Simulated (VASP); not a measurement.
# BeS in VASP: further runs

Aim: see how the results for BeS move with the level of theory and the settings. Levels: PBE, r2SCAN. Tasks: single point.

Everything below comes from runs of VASP 6.6.1. Logs are shortened: lines on timing, memory, paths and dates and some standing lists are left out, and cuts for length are marked.

## Step 1: The cell of the first run

The structure is orthorhombic, space group Imm2 (No. 44). Conventional cell: a = 3.383 Å, b = 3.502 Å, c = 4.869 Å, α = 90.00°, β = 90.00°, γ = 90.00°. Be (site symmetry mm2) has 4 S at 2.09 to 2.12 Å within 2.8 Å. S (site symmetry mm2) has 4 Be at 2.09 to 2.12 Å within 2.8 Å.

## Step 2: Single point, PBE (shear xy strain +3.5%)

Contents of INCAR:

```
SYSTEM = BeS
  PREC = Accurate
  ENCUT = 520
  EDIFF = 1E-6
  ISMEAR = 0
  SIGMA = 0.01
  LREAL = .False.
  LASPH = .True.
  NELM = 80
  ALGO = Normal
  ISIF = 2
  LWAVE = .False.
  LCHARG = .False.
  GGA = PE
  NBANDS = 11
```

Contents of KPOINTS:

```
regular mesh
0
Gamma
  6 6 6
  0 0 0
```

Contents of POSCAR:

```
BeS
1.0
    0.0422352201      2.4343066359      2.4343066359
    2.4343066359      0.0422352201      2.4343066359
    2.4765418560      2.4765418560      0.0000000000
Be S
1 1
Direct
    0.0016924672      0.0016924672     -0.0016924672
    0.2483075328      0.2483075328      0.2516924672
```

Potentials or basis: VASP PAW PBE potentials, release 64 (Be, S).

Started as:

```
cat potpaw_PBE.64/Be/POTCAR potpaw_PBE.64/S/POTCAR > POTCAR
mpirun -np 1 vasp_std > vasp.out
```

OUTCAR:

```text
SYSTEM = BeS
   PREC = Accurate
   ENCUT = 520
   EDIFF = 1E-6
   ISMEAR = 0
   LREAL = .False.
   LASPH = .True.
   NELM = 80
   ISIF = 2
   GGA = PE

 ion  position               nearest neighbor table
   1  0.002  0.002  0.998-   2 2.09   2 2.09   2 2.12   2 2.12
   2  0.248  0.248  0.252-   1 2.09   1 2.09   1 2.12   1 2.12

  LATTYP: Found a body centered orthorhombic cell.
 ALAT       =     3.3828998384
 B/A-ratio  =     1.0353126749
 C/A-ratio  =     1.4391833942

  Lattice vectors:

 A1 = (   2.4343066359,   0.0422352201,  -2.4343066359)
 A2 = (  -2.4343066359,  -0.0422352201,  -2.4343066359)
 A3 = (   0.0422352201,   2.4343066359,   2.4343066359)

Analysis of symmetry for initial positions (statically):
=====================================================================
 Subroutine PRICEL returns:
 Original cell was already a primitive cell.

 Routine SETGRP: Setting up the symmetry group for a
 body centered orthorhombic supercell.

 Subroutine GETGRP returns: Found  4 space group operations
 (whereof  4 operations were pure point group operations)
 out of a pool of  8 trial point group operations.

The static configuration has the point symmetry C_2v.

Analysis of symmetry for dynamics (positions and initial velocities):
=====================================================================
 Subroutine PRICEL returns:
 Original cell was already a primitive cell.

 Routine SETGRP: Setting up the symmetry group for a
 body centered orthorhombic supercell.

 Subroutine GETGRP returns: Found  4 space group operations
 (whereof  4 operations were pure point group operations)
 out of a pool of  8 trial point group operations.

The dynamic configuration has the point symmetry C_2v.

 Subroutine INISYM returns: Found  4 space group operations
 (whereof  4 operations are pure point group operations),
 and found     1 'primitive' translations

----------------------------------------------------------------------------------------

                                     Primitive cell

  volume of cell :      28.8420

  direct lattice vectors                    reciprocal lattice vectors
     0.042235220  2.434306636  2.434306636    -0.209023860  0.209023860  0.205397296
     2.434306636  0.042235220  2.434306636     0.209023860 -0.209023860  0.205397296
     2.476541856  2.476541856  0.000000000     0.201894427  0.201894427 -0.205397296

  length of vectors
     3.442888527  3.442888527  3.502359081     0.359958327  0.359958327  0.351725417

  position of ions in fractional coordinates (direct lattice)
     0.001692467  0.001692467  0.998307533
     0.248307533  0.248307533  0.251692467

  ion indices of the primitive-cell ions
   primitive index   ion index
                 1           1
                 2           2

----------------------------------------------------------------------------------------

 KPOINTS: regular mesh

Automatic generation of k-mesh.
 Grid dimensions read from file:
 generate k-points for:    6    6    6

 Generating k-lattice:

  Cartesian coordinates                     Fractional coordinates (reciprocal lattice)
    -0.034837310  0.034837310  0.034232883     0.166666667  0.000000000  0.000000000
     0.034837310 -0.034837310  0.034232883     0.000000000  0.166666667  0.000000000
     0.033649071  0.033649071 -0.034232883     0.000000000  0.000000000  0.166666667

  Length of vectors
     0.059993054  0.059993054  0.058620903

  Shift w.r.t. Gamma in fractional coordinates (k-lattice)
     0.000000000  0.000000000  0.000000000

 Subroutine IBZKPT returns following result:
 ===========================================

 Found     46 irreducible k-points:

 Following reciprocal coordinates:
            Coordinates               Weight
  0.000000  0.000000  0.000000      1.000000
  0.166667  0.000000  0.000000      4.000000
  0.333333  0.000000  0.000000      4.000000
  0.500000  0.000000  0.000000      2.000000
  0.166667  0.166667  0.000000      2.000000
  0.333333  0.166667  0.000000      4.000000
[... 16 lines left out ...]
 -0.166667  0.333333  0.166667      4.000000
  0.500000  0.500000  0.166667      4.000000
 [... further k-points ...]
   k-points           NKPTS =     46   k-points in BZ     NKDIM =     46   number of bands    NBANDS=     11
   number of dos      NEDOS =    301   number of ions     NIONS =      2
   total plane-waves  NPLWV =  21952
   dimension x,y,z NGX =    28 NGY =   28 NGZ =   28
   dimension x,y,z NGXF=    56 NGYF=   56 NGZF=   56
   ions per type =               1   1
   NGX,Y,Z   is equivalent  to a cutoff of  13.52, 13.52, 13.29 a.u.
   NGXF,Y,Z  is equivalent  to a cutoff of  27.04, 27.04, 26.58 a.u.
 SYSTEM =  BeS
   PREC   = accura    normal or accurate (medium, high low for compatibility)
   ISTART =      0    job   : 0-new  1-cont  2-samecut
   ICHARG =      2    charge: 1-file 2-atom 10-const
   ISPIN  =      1    spin polarized calculation?
   LNONCOLLINEAR =      F non collinear calculations
   LSORBIT =      F    spin-orbit coupling
   LASPH  =      T    aspherical Exc in radial PAW
   ENCUT  =  520.0 eV  38.22 Ry    6.18 a.u.   6.40  6.40  6.51*2*pi/ulx,y,z
   NELM   =     80;   NELMIN=  2; NELMDL= -5     # of ELM steps
   EDIFF  = 0.1E-05   stopping-criterion for ELM
   LREAL  =      F    real-space projection
   EDIFFG = 0.1E-04   stopping-criterion for IOM
   NSW    =      0    number of steps for IOM
   IBRION =     -1    ionic relax: 0-MD 1-quasi-New 2-CG
   NFREE  =      0    steps in history (QN), initial steepest desc. (CG)
   ISIF   =      2    stress and relaxation
   ISYM   =      2    0-nonsym 1-usesym 2-fastsym
   POTIM  = 0.5000    time-step for ionic-motion
   TEBEG  =    0.0;   TEEND  =   0.0 temperature during run
   PSTRESS=    0.0 pullay stress
   NELECT =       8.0000    total number of electrons
   NUPDOWN=      -1.0000    fix difference up-down
   EMIN   =  10.00;   EMAX   =-10.00  energy-range for DOS
   EFERMI =   0.00;   METHOD = LEGACY
   ISMEAR =     0;   SIGMA  =   0.01  broadening in eV -4-tet -1-fermi 0-gaus
   EFERMI_NEDOS =   21; number of points for ismear=-14 and -15
   IALGO  =     38    algorithm
   IMIX   =      4    mixing-type and parameters
     AMIX     =   0.40;   BMIX     =  1.00
     AMIX_MAG =   1.60;   BMIX_MAG =  1.00
  volume/ion in A,a.u.               =      14.42        97.32
  Fermi-wavevector in a.u.,A,eV,Ry     =   1.067652  2.017570 15.509025  1.139881
  Thomas-Fermi vector in A             =   2.203275
   LORBIT       =      0    0 simple, 1 ext, 2 COOP (PROOUT), +10 PAW based schemes
   GGA     = PE    functional components
   LHFCALC =     F    Hartree Fock is set to
   AEXX    =    0.0000 exact exchange contribution
   IVDW    =     0    specifies the selected vdW correction
   LEPSILON=     F    determine dielectric tensor
   LRPA    =     F    only Hartree local field effects (RPA)
 non-spin polarized calculation
 Gauss-broadening in eV      SIGMA  =   0.01
  energy-cutoff  :      520.00
  volume of cell :       28.84
 maximum number of plane-waves:       790
 NGX is ok and might be reduce to    28
   NGX = 13   NGY = 13   NGZ = 13

 number of electron       8.0000000 magnetization

 Free energy of the ion-electron system (eV)
  ---------------------------------------------------
  ext. energy  EPLUGINS =         0.00000000
  ---------------------------------------------------
  free energy    TOTEN  =       -10.00144911 eV

  energy without entropy =      -10.00144911  energy(sigma->0) =      -10.00144911

 E-fermi :   4.3356     XC(G=0):  -9.6840

 val. band max:        4.1915123240   @ k =   0.0000   0.0000   0.0000
 cond. band min:       7.1603016239   @ k =   0.5000   0.5000   0.0000
 fundamental gap:      2.9687892999
 Fermi energy:         4.3356106706

 k-point     1 :       0.0000    0.0000    0.0000
  band No.  band energies     occupation
      1      -9.5565      2.00000
      2       3.9458      2.00000
      3       4.0543      2.00000
      4       4.1915      2.00000
      5       9.4733      0.00000
      6       9.5147      0.00000
      7       9.9670      0.00000
      8      10.1202      0.00000
      9      16.8508      0.00000
     10      16.8707      0.00000
     11      18.8562      0.00000

 k-point     2 :       0.1667    0.0000    0.0000
  band No.  band energies     occupation
      1      -9.2392      2.00000
      2       2.2822      2.00000
      3       3.6207      2.00000
      4       3.7472      2.00000
      5       9.4893      0.00000
      6      10.1100      0.00000
      7      10.4074      0.00000
      8      12.0324      0.00000
      9      15.8079      0.00000
     10      15.9660      0.00000
     11      18.5326      0.00000

 k-point     3 :       0.3333    0.0000    0.0000
  band No.  band energies     occupation
      1      -8.4453      2.00000
      2      -0.3955      2.00000
      3       3.1257      2.00000
      4       3.2068      2.00000
      5       9.4099      0.00000
      6      10.5628      0.00000
      7      10.7642      0.00000
      8      14.4064      0.00000
      9      16.4486      0.00000
     10      16.8512      0.00000
     11      18.2154      0.00000

 k-point     4 :       0.5000    0.0000    0.0000
  band No.  band energies     occupation
      1      -7.9051      2.00000
      2      -1.6382      2.00000
      3       2.9264      2.00000
      4       2.9879      2.00000
      5       9.3577      0.00000
      6      10.4521      0.00000
      7      10.6405      0.00000
      8      15.1412      0.00000
      9      18.7874      0.00000
     10      18.9234      0.00000
     11      19.5224      0.00000
[... 239 lines left out ...]
 k-point    22 :      -0.3333    0.3333    0.1667
  band No.  band energies     occupation
      1      -7.5135      2.00000
      2      -0.7212      2.00000
      3       0.6232      2.00000
      4       1.6660      2.00000
      5      10.0822      0.00000
      6      10.9150      0.00000
      7      13.5637      0.00000
      8      14.5618      0.00000
      9      15.2002      0.00000
     10      19.3723      0.00000
     11      20.2188      0.00000

 k-point    23 :      -0.1667    0.3333    0.1667
  band No.  band energies     occupation
      1      -7.8703      2.00000
      2      -0.3294      2.00000
      3       1.1484      2.00000
      4       2.1457      2.00000
      5       9.7274      0.00000
      6      10.9495      0.00000
      7      11.6210      0.00000
      8      14.2056      0.00000
      9      16.6272      0.00000
     10      18.9089      0.00000
     11      21.0269      0.00000

 k-point    24 :       0.5000    0.5000    0.1667
  band No.  band energies     occupation
      1      -7.6245      2.00000
      2      -0.6037      2.00000
      3       0.8117      2.00000
      4       1.9835      2.00000
      5       8.2699      0.00000
      6      10.0680      0.00000
      7      14.7965      0.00000
      8      14.8875      0.00000
      9      18.2501      0.00000
     10      19.3607      0.00000
     11      20.4929      0.00000

 [... further k-points ...]
[... 5 lines left out ...]
  --------------------------------------------------------------------------------------
  -------------------------------------------------------------------------------------
  Total        0.1068889      0.1068889      0.0863362     -0.5244285      0.0000000      0.0000000
  in kB        5.9376973      5.9376973      4.7959891    -29.1320985      0.0000000      0.0000000
  external PRESSURE =       5.5571279 kB  Pullay stress =       0.0000000 kB

 VOLUME and BASIS-vectors are now :
 -----------------------------------------------------------------------------
  energy-cutoff  :      520.00
  volume of cell :       28.84
      direct lattice vectors                 reciprocal lattice vectors
     0.042235220  2.434306636  2.434306636    -0.209023860  0.209023860  0.205397296
     2.434306636  0.042235220  2.434306636     0.209023860 -0.209023860  0.205397296
     2.476541856  2.476541856  0.000000000     0.201894427  0.201894427 -0.205397296

 POSITION                                       TOTAL-FORCE (eV/Angst)
 -----------------------------------------------------------------------------------
      2.47654      2.47654      0.00824         0.000000      0.000000      0.008975
      1.23827      1.23827      1.20891        -0.000000     -0.000000     -0.008975
 -----------------------------------------------------------------------------------
    total drift:                               -0.000000     -0.000000     -0.000063

  FREE ENERGIE OF THE ION-ELECTRON SYSTEM (eV)
  ---------------------------------------------------
  free  energy   TOTEN  =       -10.0014491121 eV

  energy  without entropy=      -10.0014491121  energy(sigma->0) =      -10.00144911
```

It took 14 s on 1 thread of Intel Xeon Platinum 8259CL at 2.50GHz (Skylake/Cascade Lake), shared host; peak memory 0.15 GiB.

Results:

| Item | Value |
| --- | --- |
| Free energy | -10.0014 eV |
| Pressure | 0.6 GPa |
| Largest force | 0.009 eV/Å |
| Band gap on the k mesh | 2.97 eV, indirect (least direct gap 5.28 eV) |

Forces on the atoms (eV/Å):
```
Be   0.000  0.000  0.009
S    0.000  0.000 -0.009
```

Caveat: the cell differs from its parent crystal (shear xy strain +3.5%). A k mesh can miss the band edges.

## Step 3: Single point, PBE (biaxial xy strain -1.9%)

Contents of INCAR:

```
PREC     = Accurate       # precision mode
ENCUT    = 520            # plane-wave cutoff, eV
EDIFF    = 1E-6           # SCF threshold, eV
ISMEAR   = -1             # smearing method
SIGMA    = 0.02           # smearing width, eV
LREAL    = F              # projectors in reciprocal space
LASPH    = T              # aspherical terms in the spheres
NELM     = 100            # most SCF steps
ALGO     = Normal         # electronic algorithm
ISIF     = 2              # what is computed and relaxed
LWAVE    = F              # write WAVECAR
LCHARG   = F              # write CHGCAR
GGA      = PE             # functional
NBANDS   = 11             # bands
```

Contents of KPOINTS:

```
Automatic mesh
0
Gamma
  10 10 10
```

Contents of POSCAR:

```
BeS
1.0
    0.0000000000      2.3885416711      2.4343066359
    2.3885416711      0.0000000000      2.4343066359
    2.3885416711      2.3885416711      0.0000000000
Be S
1 1
Direct
    0.0000000000      0.0000000000      0.0000000000
    0.2500000000      0.2500000000      0.2500000000
```

Potentials or basis: VASP PAW PBE potentials, release 64 (Be, S).

Started as:

```
cat potpaw_PBE.64/Be/POTCAR potpaw_PBE.64/S/POTCAR > POTCAR
mpirun -np 1 vasp_std > vasp.out
```

It took 27 s on 1 thread of Intel Xeon Platinum 8259CL at 2.50GHz (Skylake/Cascade Lake), shared host; peak memory 0.17 GiB.

The run converged. Its results:

* Free energy: -9.9954 eV
* Pressure: 4.3 GPa
* Band gap on the k mesh: 2.96 eV, indirect (least direct gap 5.62 eV)

Stress tensor (GPa, compression positive):
```
4.94 0.00 0.00
0.00 4.94 0.00
0.00 0.00 3.00
```

Levels at points of the mesh, in eV from the valence-band top:
| k point | band 2 | band 3 | band 4 | band 5 | band 6 | band 7 |
| --- | --- | --- | --- | --- | --- | --- |
| (0.00, 0.00, 0.00) | -0.11 | 0.00 | 0.00 | 5.62 | 5.62 | 5.64 |
| (0.50, 0.00, 0.00) | -6.00 | -1.20 | -1.02 | 5.51 | 6.47 | 6.61 |
| (0.50, 0.50, 0.00) | -5.28 | -2.67 | -2.67 | 3.12 | 4.98 | 12.96 |
| (0.50, 0.00, 0.50) | -5.15 | -2.84 | -2.80 | 2.96 | 4.80 | 12.89 |

Caveat: the cell differs from its parent crystal (biaxial xy strain -1.9%). A k mesh can miss the band edges.

## Step 4: Single point, r2SCAN (biaxial xy strain -1.9%)

POSCAR is that of step 3.

Contents of INCAR.step1:

```
ALGO = Normal ; EDIFF = 1E-4
ENCUT = 520 ; GGA = PE
ISMEAR = 0 ; LASPH = True
LCHARG = False ; LREAL = False
LWAVE = True ; NBANDS = 11
NELM = 60 ; PREC = Accurate
SIGMA = 0.01
```

Contents of INCAR.step2:

```
ALGO = Normal ; EDIFF = 1E-7
ENCUT = 520 ; ISIF = 2
ISMEAR = 0 ; ISTART = 1
LASPH = True ; LCHARG = False
LMIXTAU = True ; LREAL = False
LWAVE = False ; METAGGA = R2SCAN
NBANDS = 11 ; NELM = 60
PREC = Accurate ; SIGMA = 0.01
```

Contents of KPOINTS:

```
k-points
0
Gamma
  10 10 10
```

Started as:

```
cat potpaw_PBE.64/Be/POTCAR potpaw_PBE.64/S/POTCAR > POTCAR
cp INCAR.step1 INCAR
mpirun -np 1 vasp_std > vasp.out
cp INCAR.step2 INCAR
mpirun -np 1 vasp_std > vasp.out
```

It took 2.5 min on 1 thread of Intel Xeon Platinum 8259CL at 2.50GHz (Skylake/Cascade Lake), shared host; peak memory 0.17 GiB.

Results (log left out):

- Free energy: -14.7694 eV
- Pressure: 4.3 GPa
- Band gap on the k mesh: 3.42 eV, indirect (least direct gap 6.20 eV)

Stress tensor (GPa, compression positive):
```
4.93 0.00 0.00
0.00 4.93 0.00
0.00 0.00 2.92
```

Levels at points of the mesh, in eV from the valence-band top:
| k point | band 1 | band 2 | band 3 | band 4 | band 5 | band 6 | band 7 | band 8 |
| --- | --- | --- | --- | --- | --- | --- | --- | --- |
| (0.00, 0.00, 0.00) | -14.52 | -0.11 | 0.00 | 0.00 | 6.20 | 6.20 | 6.22 | 6.89 |
| (0.50, 0.00, 0.00) | -12.77 | -6.18 | -1.23 | -1.04 | 6.12 | 7.03 | 7.18 | 12.16 |
| (0.50, 0.50, 0.00) | -12.24 | -5.46 | -2.74 | -2.74 | 3.58 | 5.44 | 14.04 | 14.04 |
| (0.50, 0.00, 0.50) | -12.14 | -5.33 | -2.92 | -2.88 | 3.42 | 5.26 | 13.94 | 14.11 |

Caveat: the cell differs from its parent crystal (biaxial xy strain -1.9%); the PAW data sets were made with another functional, which shifts forces and pressure a little. A k mesh can miss the band edges.

## Step 5: Overview

```tsv
level	cell	k mesh	smearing	gap on the mesh (eV)	pressure (GPa)
PBE	a = 3.443, b = 3.443, c = 3.502 Å, angles 59.4, 59.4, 58.9°, 2 atoms	6 × 6 × 6	gaussian 0.01 eV	2.97	0.6
PBE	a = 3.410, b = 3.410, c = 3.378 Å, angles 60.3, 60.3, 59.4°, 2 atoms	10 × 10 × 10	fermi-dirac 0.02 eV	2.96	4.3
r2SCAN	a = 3.410, b = 3.410, c = 3.378 Å, angles 60.3, 60.3, 59.4°, 2 atoms	10 × 10 × 10	gaussian 0.01 eV	3.42	4.3
```

Alike in all rows: task single point; potentials or basis VASP PAW PBE potentials, release 64 (Be, S); no spin polarisation; cutoff (eV) 520.

Caveats: the PAW data sets were made with another functional, which shifts forces and pressure a little (some runs).

Total energies depend on the potentials used, so only differences within one code and one set of settings carry meaning.
